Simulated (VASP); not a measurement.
# CrTeSe in VASP: a series of runs, part 2 of 2

VASP 6.6.1. The steps go on from the part before.

## (5) Single point, r2SCAN (strain -4.0%)

POSCAR reads:

```
CrTeSe
1.0
    3.2174760510      0.0000000000      0.0000000000
   -1.6087380255      2.7864159962      0.0000000000
    0.0000000000      0.0000000000     30.7528300408
Cr Se Te
1 1 1
Direct
    0.3333333333      0.6666666667      0.2956279289
    0.6666666667      0.3333333333      0.3451727981
    0.6666666667      0.3333333333      0.2371672507
```

INCAR.step1 reads:

```
PREC     = Accurate       # precision mode
ENCUT    = 520            # plane-wave cutoff, eV
ISMEAR   = 0              # smearing method
SIGMA    = 0.01           # smearing width, eV
LREAL    = False          # projectors in reciprocal space
LASPH    = True           # aspherical terms in the spheres
NELM     = 60             # most SCF steps
LDIPOL   = True         
IDIPOL   = 3            
DIPOL    = 0.5 0.5 0.293
NBANDS   = 19             # bands
GGA      = PE             # functional
ALGO     = Normal         # electronic algorithm
EDIFF    = 1E-4           # SCF threshold, eV
LWAVE    = True           # write WAVECAR
LCHARG   = False          # write CHGCAR
```

INCAR.step2 reads:

```
PREC     = Accurate       # precision mode
ENCUT    = 520            # plane-wave cutoff, eV
EDIFF    = 1E-6           # SCF threshold, eV
ISMEAR   = 0              # smearing method
SIGMA    = 0.01           # smearing width, eV
LREAL    = False          # projectors in reciprocal space
LASPH    = True           # aspherical terms in the spheres
NELM     = 60             # most SCF steps
ALGO     = Normal         # electronic algorithm
ISIF     = 2              # what is computed and relaxed
LWAVE    = False          # write WAVECAR
LCHARG   = False          # write CHGCAR
LDIPOL   = True         
IDIPOL   = 3            
DIPOL    = 0.5 0.5 0.293
METAGGA  = R2SCAN         # meta-GGA
LMIXTAU  = True         
NBANDS   = 19             # bands
ISTART   = 1
```

KPOINTS reads:

```
Automatic mesh
0
Gamma
  12 12 1
```

Potentials or basis: VASP PAW PBE potentials, release 64 (Cr_pv, Se, Te).

Command:

```sh
> cat potpaw_PBE.64/Cr_pv/POTCAR potpaw_PBE.64/Se/POTCAR potpaw_PBE.64/Te/POTCAR > POTCAR
> cp INCAR.step1 INCAR
> mpirun -np 1 vasp_std > vasp.out
> cp INCAR.step2 INCAR
> mpirun -np 1 vasp_std > vasp.out
```

OUTCAR:

```text
PREC = Accurate
   ENCUT = 520
   EDIFF = 1E-6
   ISMEAR = 0
   LREAL = False
   LASPH = True
   NELM = 60
   ISIF = 2
   METAGGA = R2SCAN
   ISTART = 1

 ion  position               nearest neighbor table
   1  0.333  0.667  0.296-   2 2.40   2 2.40   2 2.40   3 2.59   3 2.59   3 2.59
   2  0.667  0.333  0.345-   1 2.40   1 2.40   1 2.40
   3  0.667  0.333  0.237-   1 2.59   1 2.59   1 2.59

  LATTYP: Found a hexagonal cell.
 ALAT       =     3.2174760510
 C/A-ratio  =     9.5580602787

  Lattice vectors:

 A1 = (   3.2174760510,   0.0000000000,   0.0000000000)
 A2 = (  -1.6087380255,   2.7864159962,   0.0000000000)
 A3 = (   0.0000000000,   0.0000000000,  30.7528300408)

Analysis of symmetry for initial positions (statically):
=====================================================================
 Subroutine PRICEL returns:
 Original cell was already a primitive cell.

 Routine SETGRP: Setting up the symmetry group for a
 hexagonal supercell.

 Subroutine GETGRP returns: Found  6 space group operations
 (whereof  6 operations were pure point group operations)
[... 165 lines left out ...]
 val. band max:       -2.3599059300   @ k =   0.3333   0.3333   0.0000
 cond. band min:      -1.4836470069   @ k =   0.3333   0.3333   0.0000
 fundamental gap:      0.8762589231
 Fermi energy:        -2.3039578058

 k-point     1 :       0.0000    0.0000    0.0000
  band No.  band energies     occupation
      1     -46.8787      2.00000
      2     -46.7436      2.00000
      3     -46.7435      2.00000
      4     -17.4415      2.00000
      5     -16.3121      2.00000
      6      -8.3308      2.00000
[... 395 lines left out ...]
      6      -7.7487      2.00000
[... 11 lines left out ...]
     18       2.8410      0.00000
     19       3.3406      0.00000

------------------------ aborting loop because EDIFF is reached ----------------------------------------

 vacuum level on the upper side and lower side of the slab       (xc-potential included)         0.444        -0.485

  FORCE on cell =-STRESS in cart. coord.  units (eV):
  Direction    XX          YY          ZZ          XY          YZ          ZX
  --------------------------------------------------------------------------------------
  -------------------------------------------------------------------------------------
  Total        3.1800087      3.1800087      0.0307867      0.0000000      0.0000000      0.0000000
  in kB       18.4795983     18.4795983      0.1789073      0.0000000      0.0000000      0.0000000
  external PRESSURE =      12.3793680 kB  Pullay stress =       0.0000000 kB

 VOLUME and BASIS-vectors are now :
 -----------------------------------------------------------------------------
  energy-cutoff  :      520.00
  volume of cell :      275.71
      direct lattice vectors                 reciprocal lattice vectors
     3.217476051  0.000000000  0.000000000     0.310802624  0.179441979  0.000000000
    -1.608738025  2.786415996  0.000000000     0.000000000  0.358883958  0.000000000
     0.000000000  0.000000000 30.752830041     0.000000000  0.000000000  0.032517333

 POSITION                                       TOTAL-FORCE (eV/Angst)
 -----------------------------------------------------------------------------------
     -0.00000      1.85761      9.09140         0.000000      0.000000      0.000965
      1.60874      0.92881     10.61504         0.000000     -0.000000      0.010233
      1.60874      0.92881      7.29356        -0.000000      0.000000     -0.011198
 -----------------------------------------------------------------------------------
    total drift:                                0.000000     -0.000000      0.003322

  FREE ENERGIE OF THE ION-ELECTRON SYSTEM (eV)
  ---------------------------------------------------
  free  energy   TOTEN  =       -55.1270463898 eV

  energy  without entropy=      -55.1270463898  energy(sigma->0) =      -55.12704639

 vacuum level on the upper side and lower side of the slab         3.139         2.193
```

OUTCAR.step1:

```text
PREC = Accurate
   ENCUT = 520
   ISMEAR = 0
   LREAL = False
   LASPH = True
   NELM = 60
   GGA = PE
   EDIFF = 1E-4

 ion  position               nearest neighbor table
[... 637 lines left out ...]
      1.60874      0.92881      7.29356        -0.000000      0.000000     -0.287992
 -----------------------------------------------------------------------------------
    total drift:                                0.000001     -0.000000      0.002251

  FREE ENERGIE OF THE ION-ELECTRON SYSTEM (eV)
  ---------------------------------------------------
  free  energy   TOTEN  =       -16.8020446971 eV

  energy  without entropy=      -16.8020446971  energy(sigma->0) =      -16.80204470

 vacuum level on the upper side and lower side of the slab         2.388         1.711
```

OSZICAR.step1:

```text
N       E                     dE             d eps       ncg     rms          rms(c)
DAV:   1     0.144896922525E+03    0.14490E+03   -0.10740E+04   922   0.928E+02
DAV:   2    -0.673918382482E+01   -0.15164E+03   -0.14887E+03   922   0.225E+02
DAV:   3    -0.184514169238E+02   -0.11712E+02   -0.11640E+02   945   0.585E+01
DAV:   4    -0.187540502454E+02   -0.30263E+00   -0.30236E+00  1009   0.980E+00
DAV:   5    -0.187608668002E+02   -0.68166E-02   -0.68163E-02  1051   0.130E+00    0.167E+01
DAV:   6    -0.236702636024E+02   -0.49094E+01   -0.86545E+01   801   0.591E+01    0.281E+01
DAV:   7    -0.175113350582E+02    0.61589E+01   -0.82691E+01   891   0.660E+01    0.900E+00
DAV:   8    -0.169404020670E+02    0.57093E+00   -0.34604E+00   785   0.117E+01    0.391E+00
DAV:   9    -0.168276739727E+02    0.11273E+00   -0.34518E-01   790   0.383E+00    0.217E+00
DAV:  10    -0.168040584172E+02    0.23616E-01   -0.17796E-01   834   0.267E+00    0.471E-01
DAV:  11    -0.168021512252E+02    0.19072E-02   -0.15825E-02   895   0.786E-01    0.289E-01
DAV:  12    -0.168020935067E+02    0.57719E-04   -0.24919E-03   913   0.316E-01    0.110E-01
DAV:  13    -0.168020625246E+02    0.30982E-04   -0.12144E-03   853   0.209E-01    0.108E-01
DAV:  14    -0.168020446971E+02    0.17827E-04   -0.32776E-04   586   0.117E-01
   1 F= -.16802045E+02 E0= -.16802045E+02  d E =-.121531E-22
```

Wall time 3.8 min (1 thread of Intel Xeon 6975P-C (Granite Rapids), shared host); peak memory 0.46 GiB.

What came out:

| Property | Result |
| --- | --- |
| Free energy | -55.1270 eV |
| Largest force | 0.011 eV/Å |
| Band gap on the k mesh | 0.88 eV, direct |

Forces in eV/Å, atoms in the order of the input:
```
Cr   0.000  0.000  0.001
Se   0.000  0.000  0.010
Te   0.000  0.000 -0.011
```

Levels at points of the mesh, in eV from the valence-band top:
| k point | band 8 | band 9 | band 10 | band 11 | band 12 | band 13 | band 14 | band 15 | band 16 | band 17 |
| --- | --- | --- | --- | --- | --- | --- | --- | --- | --- | --- |
| (0.00, 0.00, 0.00) | -1.56 | -1.56 | -0.58 | -0.58 | -0.24 | 3.10 | 3.10 | 3.82 | 4.25 | 4.38 |
| (0.50, 0.00, 0.00) | -3.69 | -2.23 | -1.88 | -0.74 | -0.32 | 1.14 | 1.26 | 2.86 | 3.36 | 3.71 |

Caveat: the cell differs from its parent crystal (strain -4.0%); the PAW data sets were made with another functional, which shifts forces and pressure a little; spin-orbit coupling is left out, which moves the levels of the heavy elements. Spin polarisation is off, so any magnetic state and its effect on volume and gap are missing.

## (6) Single point, r2SCAN (strain -1.0%)

POSCAR reads:

```
CrTeSe
1.0
    3.3180221776      0.0000000000      0.0000000000
   -1.6590110888      2.8734914961      0.0000000000
    0.0000000000      0.0000000000     30.7528300408
Cr Se Te
1 1 1
Direct
    0.3333333333      0.6666666667      0.2955225744
    0.6666666667      0.3333333333      0.3441723025
    0.6666666667      0.3333333333      0.2382731008
```

INCAR.step1 reads:

```
ALGO     = Normal         # electronic algorithm
DIPOL    = 0.5 0.5 0.293
EDIFF    = 1E-4           # SCF threshold, eV
ENCUT    = 520            # plane-wave cutoff, eV
GGA      = PE             # functional
IDIPOL   = 3            
ISMEAR   = 0              # smearing method
LASPH    = T              # aspherical terms in the spheres
LCHARG   = F              # write CHGCAR
LDIPOL   = T            
LREAL    = F              # projectors in reciprocal space
LWAVE    = T              # write WAVECAR
NBANDS   = 19             # bands
NELM     = 100            # most SCF steps
PREC     = Accurate       # precision mode
SIGMA    = 0.01           # smearing width, eV
```

INCAR.step2 reads:

```
ALGO     = Normal         # electronic algorithm
DIPOL    = 0.5 0.5 0.293
EDIFF    = 1E-7           # SCF threshold, eV
ENCUT    = 520            # plane-wave cutoff, eV
IDIPOL   = 3            
ISIF     = 2              # what is computed and relaxed
ISMEAR   = 0              # smearing method
ISTART   = 1            
LASPH    = T              # aspherical terms in the spheres
LCHARG   = T              # write CHGCAR
LDIPOL   = T            
LELF     = T              # ELF
LMIXTAU  = T            
LREAL    = F              # projectors in reciprocal space
LVACPOTAV= T            
LVHAR    = T            
LWAVE    = F              # write WAVECAR
METAGGA  = R2SCAN         # meta-GGA
NBANDS   = 19             # bands
NELM     = 100            # most SCF steps
PREC     = Accurate       # precision mode
SIGMA    = 0.01           # smearing width, eV
```

KPOINTS reads:

```
k-points
0
Gamma
  12 12 1
```

Potentials or basis: VASP PAW PBE potentials, release 64 (Cr_pv, Se, Te).

Command:

```sh
> cat potpaw_PBE.64/Cr_pv/POTCAR potpaw_PBE.64/Se/POTCAR potpaw_PBE.64/Te/POTCAR > POTCAR
> cp INCAR.step1 INCAR
> mpirun -np 1 vasp_std > vasp.out
> cp INCAR.step2 INCAR
> mpirun -np 1 vasp_std > vasp.out
```

OUTCAR:

```text
EDIFF = 1E-7
   ENCUT = 520
   ISIF = 2
   ISMEAR = 0
   ISTART = 1
   LASPH = T
   LREAL = F
   METAGGA = R2SCAN
   NELM = 100
   PREC = Accurate

 ion  position               nearest neighbor table
   1  0.333  0.667  0.296-   2 2.43   2 2.43   2 2.43   3 2.60   3 2.60   3 2.60
   2  0.667  0.333  0.344-   1 2.43   1 2.43   1 2.43
   3  0.667  0.333  0.238-   1 2.60   1 2.60   1 2.60

  LATTYP: Found a hexagonal cell.
 ALAT       =     3.3180221776
 C/A-ratio  =     9.2684220884

  Lattice vectors:

 A1 = (   3.3180221776,   0.0000000000,   0.0000000000)
 A2 = (  -1.6590110888,   2.8734914961,   0.0000000000)
 A3 = (   0.0000000000,   0.0000000000,  30.7528300408)

Analysis of symmetry for initial positions (statically):
=====================================================================
 Subroutine PRICEL returns:
 Original cell was already a primitive cell.

 Routine SETGRP: Setting up the symmetry group for a
 hexagonal supercell.

 Subroutine GETGRP returns: Found  6 space group operations
 (whereof  6 operations were pure point group operations)
 out of a pool of 24 trial point group operations.

The static configuration has the point symmetry C_3v.

Analysis of symmetry for dynamics (positions and initial velocities):
=====================================================================
 Subroutine PRICEL returns:
 Original cell was already a primitive cell.

 Routine SETGRP: Setting up the symmetry group for a
 hexagonal supercell.

 Subroutine GETGRP returns: Found  6 space group operations
 (whereof  6 operations were pure point group operations)
 out of a pool of 24 trial point group operations.

The dynamic configuration has the point symmetry C_3v.

 Subroutine INISYM returns: Found  6 space group operations
 (whereof  6 operations are pure point group operations),
 and found     1 'primitive' translations
[... 112 lines left out ...]
  volume/ion in A,a.u.               =      97.74       659.55
  Fermi-wavevector in a.u.,A,eV,Ry     =   0.710810  1.343237  6.874364  0.505252
  Thomas-Fermi vector in A             =   1.797756
   LORBIT       =      0    0 simple, 1 ext, 2 COOP (PROOUT), +10 PAW based schemes
   METAGGA = R2SCAN    functional components
   LHFCALC =     F    Hartree Fock is set to
   AEXX    =    0.0000 exact exchange contribution
   IVDW    =     0    specifies the selected vdW correction
   LEPSILON=     F    determine dielectric tensor
   LRPA    =     F    only Hartree local field effects (RPA)
 non-spin polarized calculation
 Gauss-broadening in eV      SIGMA  =   0.01
  energy-cutoff  :      520.00
  volume of cell :      293.21
 maximum number of plane-waves:      7939
 NGX is ok and might be reduce to    28
   NGX = 13   NGY = 13   NGZ =115

 number of electron      23.9999998 magnetization

 dipolmoment           0.000000      0.000000      0.046790 electrons x Angstroem

 Free energy of the ion-electron system (eV)
  ---------------------------------------------------
  ext. energy  EPLUGINS =         0.00000000
  ---------------------------------------------------
  free energy    TOTEN  =       -55.24739274 eV

  energy without entropy =      -55.24739274  energy(sigma->0) =      -55.24739274

 E-fermi :  -2.5425     XC(G=0):  -2.6260

 val. band max:       -2.6472500010   @ k =   0.3333   0.3333   0.0000
 cond. band min:      -1.9450391108   @ k =   0.3333   0.3333   0.0000
 fundamental gap:      0.7022108902
 Fermi energy:        -2.5425297092

 k-point     1 :       0.0000    0.0000    0.0000
  band No.  band energies     occupation
      1     -47.1656      2.00000
      2     -47.1138      2.00000
      3     -47.1138      2.00000
      4     -17.3517      2.00000
      5     -16.0608      2.00000
      6      -8.2656      2.00000
[... 395 lines left out ...]
      6      -7.7152      2.00000
[... 11 lines left out ...]
     18       2.5876      0.00000
     19       3.1370      0.00000

------------------------ aborting loop because EDIFF is reached ----------------------------------------

 vacuum level on the upper side and lower side of the slab       (xc-potential included)         0.278        -0.332

  FORCE on cell =-STRESS in cart. coord.  units (eV):
  Direction    XX          YY          ZZ          XY          YZ          ZX
  --------------------------------------------------------------------------------------
  -------------------------------------------------------------------------------------
  Total        0.7595688      0.7595688      0.0160265      0.0000000      0.0000000     -0.0000000
  in kB        4.1505288      4.1505288      0.0875739      0.0000000      0.0000000     -0.0000000
  external PRESSURE =       2.7962105 kB  Pullay stress =       0.0000000 kB

 VOLUME and BASIS-vectors are now :
 -----------------------------------------------------------------------------
  energy-cutoff  :      520.00
  volume of cell :      293.21
      direct lattice vectors                 reciprocal lattice vectors
     3.318022178  0.000000000  0.000000000     0.301384363  0.174004343  0.000000000
    -1.659011089  2.873491496  0.000000000     0.000000000  0.348008686  0.000000000
     0.000000000  0.000000000 30.752830041     0.000000000  0.000000000  0.032517333

 POSITION                                       TOTAL-FORCE (eV/Angst)
 -----------------------------------------------------------------------------------
     -0.00000      1.91566      9.08816        -0.000000      0.000000      0.002654
      1.65901      0.95783     10.58427         0.000000     -0.000000      0.004625
      1.65901      0.95783      7.32757         0.000000     -0.000000     -0.007278
 -----------------------------------------------------------------------------------
    total drift:                               -0.000002      0.000001     -0.000679

  FREE ENERGIE OF THE ION-ELECTRON SYSTEM (eV)
  ---------------------------------------------------
  free  energy   TOTEN  =       -55.2473927372 eV

  energy  without entropy=      -55.2473927372  energy(sigma->0) =      -55.24739274

 vacuum level on the upper side and lower side of the slab         2.994         2.106
```

Run time: 8.5 min. Hardware: 1 thread of Intel Xeon 6975P-C (Granite Rapids), shared host; peak memory 0.57 GiB.

Results:

* Free energy: -55.2474 eV
* Largest force: 0.007 eV/Å
* Band gap on the k mesh: 0.70 eV, direct
* Ionisation potential of the upper face: 5.64 eV

Forces in eV/Å, atoms in the order of the input:
```
Cr   0.000  0.000  0.003
Se   0.000  0.000  0.005
Te   0.000  0.000 -0.007
```

Caveat: the cell differs from its parent crystal (strain -1.0%); the PAW data sets were made with another functional, which shifts forces and pressure a little; spin-orbit coupling is left out, which moves the levels of the heavy elements.

## (7) Summary

| level | cell | smearing | gap on the mesh (eV) | largest force (eV/Å) |
| --- | --- | --- | --- | --- |
| PBE | a = 3.217, b = 3.217, c = 30.753 Å, angles 90.0, 90.0, 120.0°, 3 atoms | fermi-dirac 0.02 eV | 0.84 | 0.33 |
| PBE | a = 3.318, b = 3.318, c = 30.753 Å, angles 90.0, 90.0, 120.0°, 3 atoms | fermi-dirac 0.02 eV | 0.67 | 0.29 |
| PBE | a = 3.352, b = 3.352, c = 30.753 Å, angles 90.0, 90.0, 120.0°, 3 atoms | fermi-dirac 0.02 eV | 0.56 | 0.28 |
| r2SCAN | a = 3.217, b = 3.217, c = 30.753 Å, angles 90.0, 90.0, 120.0°, 3 atoms | gaussian 0.01 eV | 0.88 | 0.01 |
| r2SCAN | a = 3.318, b = 3.318, c = 30.753 Å, angles 90.0, 90.0, 120.0°, 3 atoms | gaussian 0.01 eV | 0.70 | 0.01 |

Alike in all rows: task single point; potentials or basis VASP PAW PBE potentials, release 64 (Cr_pv, Se, Te); no spin polarisation; k mesh 12 × 12 × 1; cutoff (eV) 520.

Caveats: spin-orbit coupling is left out, which moves the levels of the heavy elements; the PAW data sets were made with another functional, which shifts forces and pressure a little (some runs).

Absolute energies hang on the potentials; compare differences alone.
